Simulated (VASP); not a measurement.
# BeCdO2 (P-6m2) in VASP: single point with PBE

Aim: the single point of BeCdO2 with PBE.

All numbers are computed with VASP 6.6.1; they aren't measurements. Logs are shortened: lines on timing, memory, paths and dates and some standing lists are left out, and cuts for length are marked.

### 1 The cell of the first run

Symmetry: P-6m2, No. 187, hexagonal system. Conventional cell: a = 2.876 Å, b = 2.876 Å, c = 5.562 Å, α = 90.00°, β = 90.00°, γ = 120.00°. Within 2.9 Å of Be (site symmetry -6m2) lie 6 O at 2.00 Å and 2 Cd at 2.78 Å and 6 Be at 2.88 Å. Within 3.1 Å of Cd (site symmetry -6m2) lie 6 O at 2.35 Å and 2 Be at 2.78 Å and 6 Cd at 2.88 Å. O (site symmetry 3m) has 3 Be at 2.00 Å and 1 O at 2.25 Å and 3 Cd at 2.35 Å within 2.7 Å.

The cell was generated, and may not be a known phase.

### 2 Single point, PBE

INCAR

```
PREC = Accurate ; ENCUT = 600
EDIFF = 1E-6 ; ISMEAR = 0
SIGMA = 0.15 ; LREAL = False
LASPH = True ; NELM = 120
ALGO = Normal ; ISIF = 2
LWAVE = False ; LCHARG = True
GGA = PE ; LELF = True
LVHAR = True ; NBANDS = 21
GGA_COMPAT = False
```

KPOINTS

```
Automatic mesh
0
Gamma
  5 5 3
```

POSCAR

```
BeCdO2
1.0
    2.8762333765      0.0000000000      0.0000000000
   -1.4381166883      2.4908911713      0.0000000000
    0.0000000000      0.0000000000      5.5619748421
Be Cd O
1 1 2
Direct
    0.3333333333      0.6666666667      0.0000000000
    0.3333333333      0.6666666667      0.5000000000
    0.6666666667      0.3333333333      0.2018961596
    0.6666666667      0.3333333333      0.7981038404
```

Potentials or basis: VASP PAW PBE potentials, release 64 (Be, Cd, O).

Command:

```console
cat potpaw_PBE.64/Be/POTCAR potpaw_PBE.64/Cd/POTCAR potpaw_PBE.64/O/POTCAR > POTCAR
mpirun -np 1 vasp_std > vasp.out
```

OUTCAR:

```text
PREC = Accurate
   ENCUT = 600
   EDIFF = 1E-6
   ISMEAR = 0
   LREAL = False
   LASPH = True
   NELM = 120
   ISIF = 2
   GGA = PE

 ion  position               nearest neighbor table
   1  0.333  0.667  0.000-   3 2.00   4 2.00   3 2.00   4 2.00   3 2.00   4 2.00   2 2.78   2 2.78

   2  0.333  0.667  0.500-   3 2.35   4 2.35   3 2.35   4 2.35   3 2.35   4 2.35   1 2.78   1 2.78

   3  0.667  0.333  0.202-   1 2.00   1 2.00   1 2.00   2 2.35   2 2.35   2 2.35
   4  0.667  0.333  0.798-   1 2.00   1 2.00   1 2.00   2 2.35   2 2.35   2 2.35

  LATTYP: Found a hexagonal cell.
 ALAT       =     2.8762333765
 C/A-ratio  =     1.9337703566

  Lattice vectors:

 A1 = (   2.8762333765,   0.0000000000,   0.0000000000)
 A2 = (  -1.4381166883,   2.4908911713,   0.0000000000)
 A3 = (   0.0000000000,   0.0000000000,   5.5619748421)

Analysis of symmetry for initial positions (statically):
=====================================================================
 Subroutine PRICEL returns:
 Original cell was already a primitive cell.

 Routine SETGRP: Setting up the symmetry group for a
 hexagonal supercell.

 Subroutine GETGRP returns: Found 12 space group operations
 (whereof 12 operations were pure point group operations)
 out of a pool of 24 trial point group operations.

The static configuration has the point symmetry D_3h.

Analysis of symmetry for dynamics (positions and initial velocities):
=====================================================================
 Subroutine PRICEL returns:
 Original cell was already a primitive cell.

 Routine SETGRP: Setting up the symmetry group for a
 hexagonal supercell.

 Subroutine GETGRP returns: Found 12 space group operations
 (whereof 12 operations were pure point group operations)
 out of a pool of 24 trial point group operations.

The dynamic configuration has the point symmetry D_3h.

 Subroutine INISYM returns: Found 12 space group operations
 (whereof 12 operations are pure point group operations),
 and found     1 'primitive' translations

----------------------------------------------------------------------------------------

                                     Primitive cell

  volume of cell :      39.8481

  direct lattice vectors                    reciprocal lattice vectors
     2.876233377  0.000000000  0.000000000     0.347676933  0.200731371  0.000000000
    -1.438116688  2.490891171  0.000000000     0.000000000  0.401462742  0.000000000
[... 74 lines left out ...]
   EDIFF  = 0.1E-05   stopping-criterion for ELM
   LREAL  =      F    real-space projection
   EDIFFG = 0.1E-04   stopping-criterion for IOM
   NSW    =      0    number of steps for IOM
   IBRION =     -1    ionic relax: 0-MD 1-quasi-New 2-CG
   NFREE  =      0    steps in history (QN), initial steepest desc. (CG)
   ISIF   =      2    stress and relaxation
   ISYM   =      2    0-nonsym 1-usesym 2-fastsym
   POTIM  = 0.5000    time-step for ionic-motion
   TEBEG  =    0.0;   TEEND  =   0.0 temperature during run
   PSTRESS=    0.0 pullay stress
   NELECT =      26.0000    total number of electrons
   NUPDOWN=      -1.0000    fix difference up-down
   EMIN   =  10.00;   EMAX   =-10.00  energy-range for DOS
   EFERMI =   0.00;   METHOD = LEGACY
   ISMEAR =     0;   SIGMA  =   0.15  broadening in eV -4-tet -1-fermi 0-gaus
   EFERMI_NEDOS =   21; number of points for ismear=-14 and -15
   IALGO  =     38    algorithm
   IMIX   =      4    mixing-type and parameters
     AMIX     =   0.40;   BMIX     =  1.00
     AMIX_MAG =   1.60;   BMIX_MAG =  1.00
  volume/ion in A,a.u.               =       9.96        67.23
  Fermi-wavevector in a.u.,A,eV,Ry     =   1.419918  2.683256 27.431625  2.016168
  Thomas-Fermi vector in A             =   2.540888
   LORBIT       =      0    0 simple, 1 ext, 2 COOP (PROOUT), +10 PAW based schemes
   GGA     = PE    functional components
   LHFCALC =     F    Hartree Fock is set to
   AEXX    =    0.0000 exact exchange contribution
   IVDW    =     0    specifies the selected vdW correction
   LEPSILON=     F    determine dielectric tensor
   LRPA    =     F    only Hartree local field effects (RPA)
 non-spin polarized calculation
 Gauss-broadening in eV      SIGMA  =   0.15
  energy-cutoff  :      600.00
  volume of cell :       39.85
 maximum number of plane-waves:      1336
 NGX is ok and might be reduce to    24

 number of electron      25.9999995 magnetization

 Free energy of the ion-electron system (eV)
  ---------------------------------------------------
  ext. energy  EPLUGINS =         0.00000000
  ---------------------------------------------------
  free energy    TOTEN  =       -18.63927901 eV

  energy without entropy =      -18.63480959  energy(sigma->0) =      -18.63704430

 E-fermi :   3.8943     XC(G=0): -11.6874

 val. band max:        3.8059015192   @ k =   0.0000   0.0000   0.0000
 cond. band min:       5.1956173501   @ k =   0.2000   0.0000   0.0000
 fundamental gap:      1.3897158310
 Fermi energy:         3.8943121635

 k-point     1 :       0.0000    0.0000    0.0000
  band No.  band energies     occupation
      1     -14.9371      2.00000
      2     -13.5499      2.00000
      3      -5.4527      2.00000
      4      -4.5996      2.00000
      5      -4.5996      2.00000
      6      -3.5945      2.00000
[... 229 lines left out ...]
     20      15.6245      0.00000
     21      16.7708      0.00000

------------------------ aborting loop because EDIFF is reached ----------------------------------------

  FORCE on cell =-STRESS in cart. coord.  units (eV):
  Direction    XX          YY          ZZ          XY          YZ          ZX
  --------------------------------------------------------------------------------------
  -------------------------------------------------------------------------------------
  Total        0.2378525      0.2378525      0.3581302     -0.0000000      0.0000000      0.0000000
  in kB        9.5633568      9.5633568     14.3993766     -0.0000000      0.0000000      0.0000000
  external PRESSURE =      11.1753634 kB  Pullay stress =       0.0000000 kB

 VOLUME and BASIS-vectors are now :
 -----------------------------------------------------------------------------
  energy-cutoff  :      600.00
  volume of cell :       39.85
      direct lattice vectors                 reciprocal lattice vectors
     2.876233377  0.000000000  0.000000000     0.347676933  0.200731371  0.000000000
    -1.438116688  2.490891171  0.000000000     0.000000000  0.401462742  0.000000000
     0.000000000  0.000000000  5.561974842     0.000000000  0.000000000  0.179792255

 POSITION                                       TOTAL-FORCE (eV/Angst)
 -----------------------------------------------------------------------------------
     -0.00000      1.66059      0.00000         0.000000     -0.000000      0.000000
     -0.00000      1.66059      2.78099         0.000000      0.000000      0.000000
      1.43812      0.83030      1.12294        -0.000000      0.000000     -0.108914
      1.43812      0.83030      4.43903        -0.000000     -0.000000      0.108914
 -----------------------------------------------------------------------------------
    total drift:                               -0.000000      0.000000      0.000000

  FREE ENERGIE OF THE ION-ELECTRON SYSTEM (eV)
  ---------------------------------------------------
  free  energy   TOTEN  =       -18.6392790060 eV

  energy  without entropy=      -18.6348095877  energy(sigma->0) =      -18.63704430
```

OSZICAR:

```text
N       E                     dE             d eps       ncg     rms          rms(c)
DAV:   1     0.196752717295E+03    0.19675E+03   -0.15480E+04   420   0.139E+03
DAV:   2    -0.116299842344E+02   -0.20838E+03   -0.19587E+03   480   0.341E+02
DAV:   3    -0.220675426175E+02   -0.10438E+02   -0.10363E+02   485   0.835E+01
DAV:   4    -0.221348951676E+02   -0.67353E-01   -0.67336E-01   455   0.712E+00
DAV:   5    -0.221351728845E+02   -0.27772E-03   -0.27770E-03   488   0.430E-01    0.124E+01
DAV:   6    -0.186050822901E+02    0.35301E+01   -0.10034E+01   561   0.551E+01    0.108E+01
DAV:   7    -0.186948001999E+02   -0.89718E-01   -0.19001E+00   470   0.107E+01    0.613E+00
DAV:   8    -0.186630874353E+02    0.31713E-01   -0.40742E-01   455   0.441E+00    0.165E+00
DAV:   9    -0.186413968255E+02    0.21691E-01   -0.56185E-02   500   0.198E+00    0.434E-01
DAV:  10    -0.186392827838E+02    0.21140E-02   -0.16825E-02   435   0.115E+00    0.148E-01
DAV:  11    -0.186392706218E+02    0.12162E-04   -0.17710E-03   470   0.464E-01    0.776E-02
DAV:  12    -0.186392867145E+02   -0.16093E-04   -0.36262E-04   490   0.155E-01    0.503E-02
DAV:  13    -0.186392788708E+02    0.78438E-05   -0.20718E-05   450   0.431E-02    0.149E-02
DAV:  14    -0.186392790453E+02   -0.17454E-06   -0.10133E-05   495   0.219E-02    0.507E-03
DAV:  15    -0.186392790060E+02    0.39254E-07   -0.74353E-07   250   0.690E-03
   1 F= -.18639279E+02 E0= -.18637044E+02  d E =-.446942E-02
```

stdout:

```text
POSCAR found type information on POSCAR BeCdO
 POSCAR found :  3 types and       4 ions
 scaLAPACK will be used
 LDA part: xc-table for (Slater+PW92), standard interpolation
 POSCAR, INCAR and KPOINTS ok, starting setup
 FFT: planning ... GRIDC
 FFT: planning ... GRID_SOFT
 FFT: planning ... GRID
 WAVECAR not read
 entering main loop
```

Run time: 13 s. Hardware: 1 thread of Intel Xeon (Emerald Rapids), shared host; peak memory 0.17 GiB.

Results:

| Property | Result |
| --- | --- |
| Free energy | -18.6393 eV |
| Pressure | 1.1 GPa |
| Largest force | 0.109 eV/Å |
| Band gap on the k mesh | 0.03 eV (least direct gap 0.50 eV) |

Forces on the atoms (eV/Å):
```
Be   0.000  0.000  0.000
Cd   0.000  0.000  0.000
O    0.000  0.000 -0.109
O    0.000  0.000  0.109
```

Caveat: the k points lie up to 0.50 Å⁻¹ apart; the smearing spreads over this small gap; semilocal functionals underestimate gaps, and a narrow one can read as zero.

The gap in the log of VASP goes by the Fermi energy; the results here count the filled bands.